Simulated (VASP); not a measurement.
# NbRu (C2/m) in VASP: single point with LDA

Aim: the single point of NbRu with LDA.

All numbers are computed with VASP 6.6.1; they aren't measurements. Logs are shortened: lines on timing, memory, paths and dates and some standing lists are left out, and cuts for length are marked.

## Step 1: The cell of the first run

The structure is monoclinic, space group C2/m (No. 12). The conventional cell has a = 4.658 Å, b = 3.274 Å, c = 4.237 Å, α = 90.00°, β = 90.20°, γ = 90.00°. Nb (site symmetry 2/m) has 8 Ru at 2.68 to 3.15 Å and 6 Nb at 2.85 to 3.27 Å within 3.5 Å. Ru (site symmetry 2/m) has 8 Nb at 2.68 to 3.15 Å and 6 Ru at 2.85 to 3.27 Å within 3.5 Å.

## Step 2: Single point, LDA

INCAR reads:

```
PREC = Accurate
ENCUT = 500
EDIFF = 1E-6
ISMEAR = -1
SIGMA = 0.1
LREAL = F
LASPH = T
NELM = 120
ALGO = Normal
ISIF = 2
LWAVE = F
LCHARG = F
GGA = CA
NBANDS = 20
GGA_COMPAT = F
```

KPOINTS reads:

```
Automatic mesh
0
Gamma
  12 12 8
```

POSCAR reads:

```
NbRu
1.0
    2.3289330000     -1.6371250000      0.0000000000
    2.3289330000      1.6371250000      0.0000000000
   -0.0144870000      0.0000000000      4.2370870000
Nb Ru
1 1
Direct
    0.0000000000      0.0000000000      0.0000000000
    0.5000000000      0.5000000000      0.5000000000
```

Potentials or basis: VASP PAW LDA potentials, release 64 (Nb_sv, Ru_pv).

Run with:

```console
$ cat potpaw_LDA.64/Nb_sv/POTCAR potpaw_LDA.64/Ru_pv/POTCAR > POTCAR
$ mpirun -np 1 vasp_std > vasp.out
```

OUTCAR:

```text
PREC = Accurate
   ENCUT = 500
   EDIFF = 1E-6
   ISMEAR = -1
   LREAL = F
   LASPH = T
   NELM = 120
   ISIF = 2
   GGA = CA

 ion  position               nearest neighbor table
   1  0.000  0.000  0.000-   2 2.68   2 2.68   2 2.68   2 2.68   2 3.14   2 3.14   2 3.15   2 3.15

   2  0.500  0.500  0.500-   1 2.68   1 2.68   1 2.68   1 2.68   1 3.14   1 3.14   1 3.15   1 3.15

  LATTYP: Found a base centered monoclinic cell.
 ALAT       =     4.6578660000
 B/A-ratio  =     0.7029506645
 C/A-ratio  =     0.9096680253
 COS(beta)  =    -0.0034190743

  Lattice vectors:

 A1 = (   2.3289330000,  -1.6371250000,   0.0000000000)
 A2 = (   2.3289330000,   1.6371250000,   0.0000000000)
 A3 = (  -0.0144870000,   0.0000000000,   4.2370870000)

Analysis of symmetry for initial positions (statically):
=====================================================================
 Subroutine PRICEL returns:
 Original cell was already a primitive cell.

 Routine SETGRP: Setting up the symmetry group for a
 base centered monoclinic supercell.

 Subroutine GETGRP returns: Found  4 space group operations
 (whereof  4 operations were pure point group operations)
 out of a pool of  4 trial point group operations.

The static configuration has the point symmetry C_2h.

Analysis of symmetry for dynamics (positions and initial velocities):
=====================================================================
 Subroutine PRICEL returns:
 Original cell was already a primitive cell.

 Routine SETGRP: Setting up the symmetry group for a
 base centered monoclinic supercell.

 Subroutine GETGRP returns: Found  4 space group operations
 (whereof  4 operations were pure point group operations)
 out of a pool of  4 trial point group operations.

The dynamic configuration has the point symmetry C_2h.

 Subroutine INISYM returns: Found  4 space group operations
 (whereof  4 operations are pure point group operations),
 and found     1 'primitive' translations

----------------------------------------------------------------------------------------

                                     Primitive cell

  volume of cell :      32.3099

  direct lattice vectors                    reciprocal lattice vectors
     2.328933000 -1.637125000  0.000000000     0.214690590 -0.305413453  0.000734047
     2.328933000  1.637125000  0.000000000     0.214690590  0.305413453  0.000734047
    -0.014487000  0.000000000  4.237087000     0.000000000  0.000000000  0.236011203

  length of vectors
     2.846771361  2.846771361  4.237111766     0.373322871  0.373322871  0.236011203

  position of ions in fractional coordinates (direct lattice)
     0.000000000  0.000000000  0.000000000
     0.500000000  0.500000000  0.500000000

  ion indices of the primitive-cell ions
   primitive index   ion index
                 1           1
                 2           2

----------------------------------------------------------------------------------------

 KPOINTS: Automatic mesh

Automatic generation of k-mesh.
 Grid dimensions read from file:
 generate k-points for:   12   12    8

 Generating k-lattice:

  Cartesian coordinates                     Fractional coordinates (reciprocal lattice)
     0.017890883 -0.025451121  0.000061171     0.083333333  0.000000000  0.000000000
     0.017890883  0.025451121  0.000061171     0.000000000  0.083333333  0.000000000
     0.000000000  0.000000000  0.029501400     0.000000000  0.000000000  0.125000000

  Length of vectors
     0.031110239  0.031110239  0.029501400

  Shift w.r.t. Gamma in fractional coordinates (k-lattice)
     0.000000000  0.000000000  0.000000000

 Subroutine IBZKPT returns following result:
 ===========================================

 Found    320 irreducible k-points:

 Following reciprocal coordinates:
            Coordinates               Weight
  0.000000  0.000000  0.000000      1.000000
  0.083333 -0.000000 -0.000000      4.000000
  0.166667 -0.000000  0.000000      4.000000
  0.250000 -0.000000  0.000000      4.000000
  0.333333  0.000000  0.000000      4.000000
  0.416667  0.000000 -0.000000      4.000000
[... 16 lines left out ...]
  0.500000  0.166667 -0.000000      4.000000
 -0.416667  0.166667  0.000000      4.000000
 [... further k-points ...]
   k-points           NKPTS =    320   k-points in BZ     NKDIM =    320   number of bands    NBANDS=     20
   number of dos      NEDOS =    301   number of ions     NIONS =      2
   total plane-waves  NPLWV =  18432
   dimension x,y,z NGX =    24 NGY =   24 NGZ =   32
   dimension x,y,z NGXF=    48 NGYF=   48 NGZF=   64
   ions per type =               1   1
   NGX,Y,Z   is equivalent  to a cutoff of  14.02, 14.02, 12.56 a.u.
   NGXF,Y,Z  is equivalent  to a cutoff of  28.03, 28.03, 25.11 a.u.
 SYSTEM =  unknown system
   PREC   = accura    normal or accurate (medium, high low for compatibility)
   ISTART =      0    job   : 0-new  1-cont  2-samecut
   ICHARG =      2    charge: 1-file 2-atom 10-const
   ISPIN  =      1    spin polarized calculation?
   LNONCOLLINEAR =      F non collinear calculations
   LSORBIT =      F    spin-orbit coupling
   LASPH  =      T    aspherical Exc in radial PAW
   ENCUT  =  500.0 eV  36.75 Ry    6.06 a.u.   5.19  5.19  7.73*2*pi/ulx,y,z
   NELM   =    120;   NELMIN=  2; NELMDL= -5     # of ELM steps
   EDIFF  = 0.1E-05   stopping-criterion for ELM
   LREAL  =      F    real-space projection
   EDIFFG = 0.1E-04   stopping-criterion for IOM
   NSW    =      0    number of steps for IOM
   IBRION =     -1    ionic relax: 0-MD 1-quasi-New 2-CG
   NFREE  =      0    steps in history (QN), initial steepest desc. (CG)
   ISIF   =      2    stress and relaxation
   ISYM   =      2    0-nonsym 1-usesym 2-fastsym
   POTIM  = 0.5000    time-step for ionic-motion
   TEBEG  =    0.0;   TEEND  =   0.0 temperature during run
   PSTRESS=    0.0 pullay stress
   NELECT =      27.0000    total number of electrons
   NUPDOWN=      -1.0000    fix difference up-down
   EMIN   =  10.00;   EMAX   =-10.00  energy-range for DOS
   EFERMI =   0.00;   METHOD = LEGACY
   ISMEAR =    -1;   SIGMA  =   0.10  broadening in eV -4-tet -1-fermi 0-gaus
   EFERMI_NEDOS =   21; number of points for ismear=-14 and -15
   IALGO  =     38    algorithm
   IMIX   =      4    mixing-type and parameters
     AMIX     =   0.40;   BMIX     =  1.00
     AMIX_MAG =   1.60;   BMIX_MAG =  1.00
  volume/ion in A,a.u.               =      16.15       109.02
  Fermi-wavevector in a.u.,A,eV,Ry     =   1.541999  2.913955 32.351390  2.377760
  Thomas-Fermi vector in A             =   2.647865
   LORBIT       =      0    0 simple, 1 ext, 2 COOP (PROOUT), +10 PAW based schemes
   GGA     = CA    functional components
   LHFCALC =     F    Hartree Fock is set to
   AEXX    =    0.0000 exact exchange contribution
   IVDW    =     0    specifies the selected vdW correction
   LEPSILON=     F    determine dielectric tensor
   LRPA    =     F    only Hartree local field effects (RPA)
 non-spin polarized calculation
  energy-cutoff  :      500.00
  volume of cell :       32.31
 maximum number of plane-waves:       836
 NGX is ok and might be reduce to    24
   NGX = 11   NGY = 11   NGZ = 15

 number of electron      26.9999996 magnetization

 Free energy of the ion-electron system (eV)
  ---------------------------------------------------
  ext. energy  EPLUGINS =         0.00000000
  ---------------------------------------------------
  free energy    TOTEN  =       -21.99677224 eV

  energy without entropy =      -21.91573206  energy(sigma->0) =      -21.95625215

 E-fermi :  11.6188     XC(G=0): -13.3128

 val. band max:       11.6186753493   @ k =   0.4167   0.0000   0.3750
 cond. band min:      11.6200625855   @ k =  -0.0833   0.3333   0.3750
 fundamental gap:      0.0013872362
 Fermi energy:        11.6188373247

 k-point     1 :       0.0000    0.0000    0.0000
  band No.  band energies     occupation
      1     -43.1192      2.00000
      2     -30.9518      2.00000
      3     -30.7575      2.00000
      4     -30.5673      2.00000
      5     -19.3852      2.00000
      6     -18.8385      2.00000
[... 12 lines left out ...]
     19      16.6457      0.00000
     20      22.9514      0.00000

 k-point     2 :       0.0833   -0.0000   -0.0000
  band No.  band energies     occupation
      1     -43.1105      2.00000
      2     -30.9481      2.00000
      3     -30.7682      2.00000
      4     -30.5799      2.00000
      5     -19.3806      2.00000
      6     -18.8828      2.00000
[... 12 lines left out ...]
     19      17.2597      0.00000
     20      23.1713      0.00000

 k-point     3 :       0.1667   -0.0000    0.0000
  band No.  band energies     occupation
      1     -43.0868      2.00000
      2     -30.9378      2.00000
      3     -30.8038      2.00000
      4     -30.6075      2.00000
      5     -19.3683      2.00000
      6     -19.0474      2.00000
[... 12 lines left out ...]
     19      18.6721      0.00000
     20      22.5401      0.00000

 k-point     4 :       0.2500   -0.0000    0.0000
  band No.  band energies     occupation
      1     -43.0543      2.00000
      2     -30.9237      2.00000
      3     -30.8649      2.00000
      4     -30.6318      2.00000
      5     -19.3513      2.00000
      6     -19.3015      2.00000
[... 12 lines left out ...]
     19      20.3696      0.00000
     20      21.7523      0.00000

 k-point     5 :       0.3333    0.0000    0.0000
  band No.  band energies     occupation
      1     -43.0214      2.00000
      2     -30.9349      2.00000
      3     -30.9095      2.00000
      4     -30.6465      2.00000
      5     -19.5565      2.00000
      6     -19.3343      2.00000
[... 12 lines left out ...]
     19      20.4491      0.00000
     20      22.1346      0.00000
[... 353 lines left out ...]
      6     -19.2941      2.00000
[... 12 lines left out ...]
     19      21.1775      0.00000
     20      21.8271      0.00000

 k-point    22 :       0.4167    0.1667    0.0000
  band No.  band energies     occupation
      1     -42.9780      2.00000
      2     -30.9628      2.00000
      3     -30.8981      2.00000
      4     -30.7268      2.00000
      5     -19.6583      2.00000
      6     -19.2831      2.00000
[... 12 lines left out ...]
     19      20.0611      0.00000
     20      22.4752      0.00000

 k-point    23 :       0.5000    0.1667   -0.0000
  band No.  band energies     occupation
      1     -42.9654      2.00000
      2     -30.9910      2.00000
      3     -30.8909      2.00000
      4     -30.7317      2.00000
      5     -19.7478      2.00000
      6     -19.2837      2.00000
[... 12 lines left out ...]
     19      18.6433      0.00000
     20      22.3599      0.00000

 k-point    24 :      -0.4167    0.1667    0.0000
  band No.  band energies     occupation
      1     -42.9693      2.00000
      2     -30.9818      2.00000
      3     -30.8899      2.00000
      4     -30.7331      2.00000
      5     -19.7144      2.00000
      6     -19.2958      2.00000
[... 12 lines left out ...]
     19      18.9653      0.00000
     20      22.5430      0.00000

 [... further k-points ...]

------------------------ aborting loop because EDIFF is reached ----------------------------------------

  FORCE on cell =-STRESS in cart. coord.  units (eV):
  Direction    XX          YY          ZZ          XY          YZ          ZX
  --------------------------------------------------------------------------------------
  -------------------------------------------------------------------------------------
  Total       -2.9821031     -2.6853139     -2.9740947      0.0000000      0.0000000      0.0439084
  in kB     -147.8757706   -133.1586656   -147.4786521      0.0000000      0.0000000      2.1773174
  external PRESSURE =    -142.8376961 kB  Pullay stress =       0.0000000 kB

 VOLUME and BASIS-vectors are now :
 -----------------------------------------------------------------------------
  energy-cutoff  :      500.00
  volume of cell :       32.31
      direct lattice vectors                 reciprocal lattice vectors
     2.328933000 -1.637125000  0.000000000     0.214690590 -0.305413453  0.000734047
     2.328933000  1.637125000  0.000000000     0.214690590  0.305413453  0.000734047
    -0.014487000  0.000000000  4.237087000     0.000000000  0.000000000  0.236011203

 POSITION                                       TOTAL-FORCE (eV/Angst)
 -----------------------------------------------------------------------------------
      0.00000      0.00000      0.00000        -0.000000     -0.000000      0.000000
      2.32169      0.00000      2.11854         0.000000      0.000000      0.000000
 -----------------------------------------------------------------------------------
    total drift:                                0.000000      0.000000     -0.000000

  FREE ENERGIE OF THE ION-ELECTRON SYSTEM (eV)
  ---------------------------------------------------
  free  energy   TOTEN  =       -21.9967722446 eV

  energy  without entropy=      -21.9157320628  energy(sigma->0) =      -21.95625215
```

Wall time 1.7 min (1 thread of Intel Xeon (Emerald Rapids), shared host); peak memory 0.3 GiB.

Results:

- Free energy: -21.9968 eV
- Pressure: -14.3 GPa
- Band gap on the k mesh: zero (an odd number of electrons rules out a gap without spin polarisation)

Caveat: the cell stands under tension.
